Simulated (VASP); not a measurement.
# Si3GeO8 (P-4m2) in VASP: relaxation of cell and atoms with PBE

Aim: the relaxation of cell and atoms of Si3GeO8 with PBE.

Program: VASP 6.6.1. These are calculated values, not measurements. Logs are shortened: lines on timing, memory, paths and dates and some standing lists are left out, and cuts for length are marked.

## (1) The cell of the first run

Symmetry: P-4m2, No. 115, tetragonal system. The conventional cell has a = 5.365 Å, b = 5.365 Å, c = 7.601 Å, α = 90.00°, β = 90.00°, γ = 90.00°. Si (site symmetry -4m2) has 4 O at 1.62 Å within 2.2 Å. Si (site symmetry 2mm) has 4 O at 1.61 to 1.62 Å within 2.1 Å. Ge (site symmetry -4m2) has 4 O at 1.72 Å within 2.3 Å. Within 2.2 Å of O (site symmetry m) lie 2 Si at 1.62 Å. O (site symmetry m) has 1 Si at 1.61 Å and 1 Ge at 1.72 Å within 2.1 Å.

## (2) Relaxation of cell and atoms, PBE

File INCAR:

```
SYSTEM = Si3GeO8
  PREC = Accurate
  ENCUT = 600
  EDIFF = 1E-6
  ISMEAR = 0
  SIGMA = 0.02
  LREAL = .FALSE.
  LASPH = .TRUE.
  NELM = 60
  ALGO = Normal
  ISIF = 3
  LWAVE = .FALSE.
  LCHARG = .FALSE.
  GGA = PE
  IBRION = 2
  NSW = 100
  EDIFFG = -0.01
```

File KPOINTS:

```
regular mesh
0
G
  4 4 4
  0 0 0
```

File POSCAR:

```
Si3GeO8
1.0
    5.3651396002      0.0000000000      0.0000000000
    0.0000000000      5.3651396002      0.0000000000
    0.0000000000      0.0000000000      7.6014964551
Si Ge O
3 1 8
Direct
    0.0000000000      0.0000000000      0.0000000000
    0.5000000000      0.0000000000      0.2394476842
    0.0000000000      0.5000000000      0.7605523158
    0.5000000000      0.5000000000      0.5000000000
    0.7494090877      0.0000000000      0.1191290953
    0.2432189455      0.5000000000      0.6363897474
    0.5000000000      0.2432189455      0.3636102526
    0.0000000000      0.7494090877      0.8808709047
    0.5000000000      0.7567810545      0.3636102526
    0.0000000000      0.2505909123      0.8808709047
    0.2505909123      0.0000000000      0.1191290953
    0.7567810545      0.5000000000      0.6363897474
```

Potentials or basis: VASP PAW PBE potentials, release 64 (Si, Ge_d, O).

On the command line:

```
$ cat potpaw_PBE.64/Si/POTCAR potpaw_PBE.64/Ge_d/POTCAR potpaw_PBE.64/O/POTCAR > POTCAR
$ mpirun -np 1 vasp_std > vasp.out
```

OUTCAR:

```text
SYSTEM = Si3GeO8
   PREC = Accurate
   ENCUT = 600
   EDIFF = 1E-6
   ISMEAR = 0
   LREAL = .FALSE.
   LASPH = .TRUE.
   NELM = 60
   ISIF = 3
   GGA = PE
   IBRION = 2
   NSW = 100
   EDIFFG = -0.01

 ion  position               nearest neighbor table
   1  0.000  0.000  0.000-   5 1.62   8 1.62  10 1.62  11 1.62
   2  0.500  0.000  0.239-   7 1.61   9 1.61   5 1.62  11 1.62
   3  0.000  0.500  0.761-   6 1.61  12 1.61  10 1.62   8 1.62
   4  0.500  0.500  0.500-   6 1.72   7 1.72   9 1.72  12 1.72
   5  0.749  0.000  0.119-   2 1.62   1 1.62
   6  0.243  0.500  0.636-   3 1.61   4 1.72
   7  0.500  0.243  0.364-   2 1.61   4 1.72
   8  0.000  0.749  0.881-   3 1.62   1 1.62
   9  0.500  0.757  0.364-   2 1.61   4 1.72
  10  0.000  0.251  0.881-   3 1.62   1 1.62
  11  0.251  0.000  0.119-   2 1.62   1 1.62
  12  0.757  0.500  0.636-   3 1.61   4 1.72

  LATTYP: Found a simple tetragonal cell.
 ALAT       =     5.3651396002
 C/A-ratio  =     1.4168310653

  Lattice vectors:

 A1 = (   5.3651396002,   0.0000000000,   0.0000000000)
 A2 = (   0.0000000000,   5.3651396002,   0.0000000000)
 A3 = (   0.0000000000,   0.0000000000,   7.6014964551)

Analysis of symmetry for initial positions (statically):
=====================================================================
 Subroutine PRICEL returns:
 Original cell was already a primitive cell.

 Routine SETGRP: Setting up the symmetry group for a
 simple tetragonal supercell.

 Subroutine GETGRP returns: Found  8 space group operations
 (whereof  8 operations were pure point group operations)
 out of a pool of 16 trial point group operations.

The static configuration has the point symmetry D_2d.

Analysis of symmetry for dynamics (positions and initial velocities):
=====================================================================
 Subroutine PRICEL returns:
 Original cell was already a primitive cell.

 Routine SETGRP: Setting up the symmetry group for a
 simple tetragonal supercell.

 Subroutine GETGRP returns: Found  8 space group operations
 (whereof  8 operations were pure point group operations)
 out of a pool of 16 trial point group operations.

The dynamic configuration has the point symmetry D_2d.

 Subroutine INISYM returns: Found  8 space group operations
 (whereof  8 operations are pure point group operations),
 and found     1 'primitive' translations

----------------------------------------------------------------------------------------

                                     Primitive cell

  volume of cell :     218.8070

  direct lattice vectors                    reciprocal lattice vectors
     5.365139600  0.000000000  0.000000000     0.186388440  0.000000000  0.000000000
     0.000000000  5.365139600  0.000000000     0.000000000  0.186388440  0.000000000
     0.000000000  0.000000000  7.601496455     0.000000000  0.000000000  0.131553044

  length of vectors
     5.365139600  5.365139600  7.601496455     0.186388440  0.186388440  0.131553044

  position of ions in fractional coordinates (direct lattice)
     0.000000000  0.000000000  0.000000000
     0.500000000  0.000000000  0.239447684
     0.000000000  0.500000000  0.760552316
     0.500000000  0.500000000  0.500000000
     0.749409088  0.000000000  0.119129095
     0.243218945  0.500000000  0.636389747
     0.500000000  0.243218945  0.363610253
     0.000000000  0.749409088  0.880870905
     0.500000000  0.756781055  0.363610253
     0.000000000  0.250590912  0.880870905
     0.250590912  0.000000000  0.119129095
     0.756781055  0.500000000  0.636389747

  ion indices of the primitive-cell ions
   primitive index   ion index
                 1           1
                 2           2
                 3           3
                 4           4
                 5           5
                 6           6
                 7           7
                 8           8
                 9           9
                10          10
                11          11
                12          12

----------------------------------------------------------------------------------------

 KPOINTS: regular mesh

Automatic generation of k-mesh.
 Grid dimensions read from file:
 generate k-points for:    4    4    4

 Generating k-lattice:

  Cartesian coordinates                     Fractional coordinates (reciprocal lattice)
     0.046597110  0.000000000  0.000000000     0.250000000  0.000000000  0.000000000
     0.000000000  0.046597110  0.000000000     0.000000000  0.250000000  0.000000000
     0.000000000  0.000000000  0.032888261     0.000000000  0.000000000  0.250000000

  Length of vectors
     0.046597110  0.046597110  0.032888261

  Shift w.r.t. Gamma in fractional coordinates (k-lattice)
     0.000000000  0.000000000  0.000000000

 Subroutine IBZKPT returns following result:
 ===========================================

 Found     18 irreducible k-points:

 Following reciprocal coordinates:
            Coordinates               Weight
  0.000000  0.000000  0.000000      1.000000
  0.250000  0.000000  0.000000      4.000000
  0.500000  0.000000  0.000000      2.000000
  0.250000  0.250000  0.000000      4.000000
  0.500000  0.250000  0.000000      4.000000
  0.500000  0.500000  0.000000      1.000000
[... 10 lines left out ...]
  0.500000  0.250000  0.500000      4.000000
  0.500000  0.500000  0.500000      1.000000
   k-points           NKPTS =     18   k-points in BZ     NKDIM =     18   number of bands    NBANDS=     44
   number of dos      NEDOS =    301   number of ions     NIONS =     12
   total plane-waves  NPLWV = 147456
   dimension x,y,z NGX =    48 NGY =   48 NGZ =   64
   dimension x,y,z NGXF=    96 NGYF=   96 NGZF=  128
   ions per type =               3   1   8
   NGX,Y,Z   is equivalent  to a cutoff of  14.87, 14.87, 14.00 a.u.
   NGXF,Y,Z  is equivalent  to a cutoff of  29.75, 29.75, 27.99 a.u.
 SYSTEM =  Si3GeO8
   PREC   = accura    normal or accurate (medium, high low for compatibility)
   ISTART =      0    job   : 0-new  1-cont  2-samecut
   ICHARG =      2    charge: 1-file 2-atom 10-const
   ISPIN  =      1    spin polarized calculation?
   LNONCOLLINEAR =      F non collinear calculations
   LSORBIT =      F    spin-orbit coupling
   LASPH  =      T    aspherical Exc in radial PAW
   ENCUT  =  600.0 eV  44.10 Ry    6.64 a.u.  10.72 10.72 15.18*2*pi/ulx,y,z
   NELM   =     60;   NELMIN=  2; NELMDL= -5     # of ELM steps
   EDIFF  = 0.1E-05   stopping-criterion for ELM
   LREAL  =      F    real-space projection
   EDIFFG = -.1E-01   stopping-criterion for IOM
   NSW    =    100    number of steps for IOM
   IBRION =      2    ionic relax: 0-MD 1-quasi-New 2-CG
   NFREE  =      1    steps in history (QN), initial steepest desc. (CG)
   ISIF   =      3    stress and relaxation
   ISYM   =      2    0-nonsym 1-usesym 2-fastsym
   POTIM  = 0.5000    time-step for ionic-motion
   TEBEG  =    0.0;   TEEND  =   0.0 temperature during run
   PSTRESS=    0.0 pullay stress
   NELECT =      74.0000    total number of electrons
   NUPDOWN=      -1.0000    fix difference up-down
   EMIN   =  10.00;   EMAX   =-10.00  energy-range for DOS
   EFERMI =   0.00;   METHOD = LEGACY
   ISMEAR =     0;   SIGMA  =   0.02  broadening in eV -4-tet -1-fermi 0-gaus
   EFERMI_NEDOS =   21; number of points for ismear=-14 and -15
   IALGO  =     38    algorithm
   IMIX   =      4    mixing-type and parameters
     AMIX     =   0.40;   BMIX     =  1.00
     AMIX_MAG =   1.60;   BMIX_MAG =  1.00
  volume/ion in A,a.u.               =      18.23       123.05
  Fermi-wavevector in a.u.,A,eV,Ry     =   1.140596  2.155413 17.700612  1.300958
  Thomas-Fermi vector in A             =   2.277297
   LORBIT       =      0    0 simple, 1 ext, 2 COOP (PROOUT), +10 PAW based schemes
   GGA     = PE    functional components
   LHFCALC =     F    Hartree Fock is set to
   AEXX    =    0.0000 exact exchange contribution
   IVDW    =     0    specifies the selected vdW correction
   LEPSILON=     F    determine dielectric tensor
   LRPA    =     F    only Hartree local field effects (RPA)
 conjugate gradient relaxation of ions
 non-spin polarized calculation
 Gauss-broadening in eV      SIGMA  =   0.02
  energy-cutoff  :      600.00
  volume of cell :      218.81
 maximum number of plane-waves:      7355
 NGX is ok and might be reduce to    48

--------------------------------------- Ionic step        1  -------------------------------------------

 number of electron      73.9999979 magnetization

 Free energy of the ion-electron system (eV)
  ---------------------------------------------------
  ext. energy  EPLUGINS =         0.00000000
  ---------------------------------------------------
  free energy    TOTEN  =       -89.95914571 eV

  energy without entropy =      -89.95914571  energy(sigma->0) =      -89.95914571

------------------------ aborting loop because EDIFF is reached ----------------------------------------

  FORCE on cell =-STRESS in cart. coord.  units (eV):
  Direction    XX          YY          ZZ          XY          YZ          ZX
  --------------------------------------------------------------------------------------
  -------------------------------------------------------------------------------------
  Total       -0.3828205     -0.3828205     -0.1926368      0.0000000      0.0000000      0.0000000
  in kB       -2.8031386     -2.8031386     -1.4105508      0.0000000      0.0000000      0.0000000
  external PRESSURE =      -2.3389426 kB  Pullay stress =       0.0000000 kB
[... 119 lines left out ...]
  FREE ENERGIE OF THE ION-ELECTRON SYSTEM (eV)
  ---------------------------------------------------
  free  energy   TOTEN  =       -89.9597645614 eV

  energy  without entropy=      -89.9597645614  energy(sigma->0) =      -89.95976456

[... ionic steps 4 to 9 ...]

--------------------------------------- Ionic step       10  -------------------------------------------

 number of electron      73.9999981 magnetization

------------------------ aborting loop because EDIFF is reached ----------------------------------------

  FORCE on cell =-STRESS in cart. coord.  units (eV):
  Direction    XX          YY          ZZ          XY          YZ          ZX
  --------------------------------------------------------------------------------------
  -------------------------------------------------------------------------------------
  Total       -0.0558331     -0.0558331      0.0009784      0.0000000      0.0000000      0.0000000
  in kB       -0.4094819     -0.4094819      0.0071755      0.0000000      0.0000000      0.0000000
  external PRESSURE =      -0.2705961 kB  Pullay stress =       0.0000000 kB
[... 77 lines left out ...]
  energy  without entropy=      -89.9601305325  energy(sigma->0) =      -89.96013053

--------------------------------------- Ionic step       12  -------------------------------------------

 number of electron      73.9999982 magnetization

 Free energy of the ion-electron system (eV)
  ---------------------------------------------------
  ext. energy  EPLUGINS =         0.00000000
  ---------------------------------------------------
  free energy    TOTEN  =       -89.96013900 eV

  energy without entropy =      -89.96013900  energy(sigma->0) =      -89.96013900

 E-fermi :  -1.0759     XC(G=0):  -7.3487

 val. band max:       -1.2634527511   @ k =   0.5000   0.0000   0.5000
 cond. band min:       3.3778471980   @ k =   0.0000   0.0000   0.0000
 fundamental gap:      4.6412999490
 Fermi energy:        -1.0758989160

 k-point     1 :       0.0000    0.0000    0.0000
  band No.  band energies     occupation
      1     -24.8614      2.00000
      2     -24.8614      2.00000
      3     -24.8537      2.00000
      4     -24.5666      2.00000
      5     -24.5413      2.00000
      6     -20.4710      2.00000
[... 874 lines left out ...]
  FREE ENERGIE OF THE ION-ELECTRON SYSTEM (eV)
  ---------------------------------------------------
  free  energy   TOTEN  =       -89.9601389959 eV

  energy  without entropy=      -89.9601389959  energy(sigma->0) =      -89.96013900

 reached required accuracy - stopping structural energy minimisation
```

It took 43 min on 1 thread of Intel Xeon 8259CL, shared host; peak memory 0.52 GiB.

Results:

| Property | Result |
| --- | --- |
| Free energy | -89.9601 eV |
| Relaxed volume | 18.20 Å³/atom |
| Relaxed cell | a = 5.357 Å, b = 5.357 Å, c = 7.612 Å, α = 90.00°, β = 90.00°, γ = 90.00° |
| Space group after relaxing (to 0.1 Å) | P-4m2 (No. 115) |
| Energy gained by relaxing | 0.1 meV/atom |
| Ionic steps | 12 |
| Pressure after relaxing | 0.0 GPa |
| Largest force after relaxing | 0.009 eV/Å |
| Band gap on the k mesh | 4.64 eV (least direct gap 4.66 eV) |

Forces in eV/Å, atoms in the order of the input:
```
Si   0.000  0.000  0.000
Si   0.000  0.000 -0.007
Si   0.000  0.000  0.007
Ge   0.000  0.000  0.000
O   -0.006  0.000  0.006
O   -0.001  0.000  0.000
O    0.000 -0.001  0.000
O    0.000 -0.006 -0.006
O    0.000  0.001  0.000
O    0.000  0.006 -0.006
O    0.006  0.000  0.006
O    0.001  0.000  0.000
```

Step by step:
```tsv
step	energy change (eV)	largest force (eV/Å)	pressure (GPa)	volume (Å³)
1	0.0000	0.1102	-0.23	218.81
2	0.0018	0.2783	0.26	217.97
3	-0.0006	0.0668	-0.07	218.52
4	-0.0006	0.0665	0.15	218.18
5	-0.0008	0.0254	0.04	218.34
6	-0.0009	0.0362	0.05	218.33
7	-0.0009	0.0266	0.05	218.33
8	-0.0009	0.0162	0.00	218.41
9	-0.0010	0.0164	-0.02	218.45
10	-0.0010	0.0186	-0.03	218.46
11	-0.0010	0.0126	0.00	218.43
12	-0.0010	0.0086	0.01	218.41
```

Final structure:
```
Si Ge O
1.0
     5.35662    0.00000    0.00000
     0.00000    5.35662    0.00000
     0.00000    0.00000    7.61195
Si Ge O
3 1 8
Direct
  0.00000 0.00000 0.00000
  0.50000 0.00000 0.23978
  0.00000 0.50000 0.76022
  0.50000 0.50000 0.50000
  0.74950 0.00000 0.11936
  0.24340 0.50000 0.63604
  0.50000 0.24340 0.36396
  0.00000 0.74950 0.88064
  0.50000 0.75660 0.36396
  0.00000 0.25050 0.88064
  0.25050 0.00000 0.11936
  0.75660 0.50000 0.63604
```

Levels at points of the mesh, in eV from the valence-band top:
```tsv
k point	band 33	band 34	band 35	band 36	band 37	band 38	band 39	band 40	band 41	band 42
(0.00, 0.00, 0.00)	-0.54	-0.54	-0.02	-0.02	-0.02	4.64	6.89	7.93	8.16	8.41
(0.50, 0.00, 0.00)	-0.90	-0.71	-0.63	-0.20	-0.19	5.84	6.99	7.95	8.58	8.84
(0.50, 0.50, 0.00)	-0.99	-0.71	-0.56	-0.56	-0.44	6.54	7.87	7.87	8.33	8.81
(0.00, 0.00, 0.50)	-0.40	-0.40	-0.28	-0.26	-0.26	5.25	6.27	7.55	8.53	8.66
(0.50, 0.00, 0.50)	-0.92	-0.73	-0.72	-0.03	0.00	5.72	7.16	7.88	7.94	8.43
(0.50, 0.50, 0.50)	-1.06	-0.82	-0.73	-0.73	-0.55	6.66	8.30	8.30	8.62	8.73
```
